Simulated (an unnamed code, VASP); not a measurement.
Mn in VASP and in the unnamed code

```
Mn
1.0
     4.04933    0.00000    0.00000
    -2.02467    3.50682    0.00000
     0.00000    0.00000    2.48224
Mn
3
Direct
  0.00000 0.00000 0.00000
  0.33333 0.66667 0.50000
  0.66667 0.33333 0.50000
```

Alike in both runs: task relaxation of cell and atoms; functional PBEsol; k mesh 9 × 9 × 13; occupations fermi-dirac, width 0.1 eV; no spin polarisation.

```csv
,VASP,unnamed code
version,VASP 6.6.1,unnamed code
potentials or method,"VASP PAW PBE potentials, release 64 (Mn_pv)","plane waves (420 eV) with PAW, scalar-relativistic"
plane-wave cutoff (eV),600,420
valence electrons in the cell,39,45
```

VASP gave:

* relaxed volume (Å³/atom): 10.39
* relaxed length of the cell vector where the two differ most in proportion (Å): 2.420

Question: Estimate the unnamed code's values.

Answer: Relaxed volume (Å³/atom): 10.40; relaxed length of the cell vector where the two differ most in proportion (Å): 2.421.

VASP's potentials were made for PBE, not for PBEsol, and the unnamed code warns of the same on its side. VASP's potentials hold 39 valence electrons a cell and the unnamed code's 45, so a difference there can come from the potentials and not from the codes.

Noted on VASP's run: too few bands were computed for a metal, which touches its energy and stress.
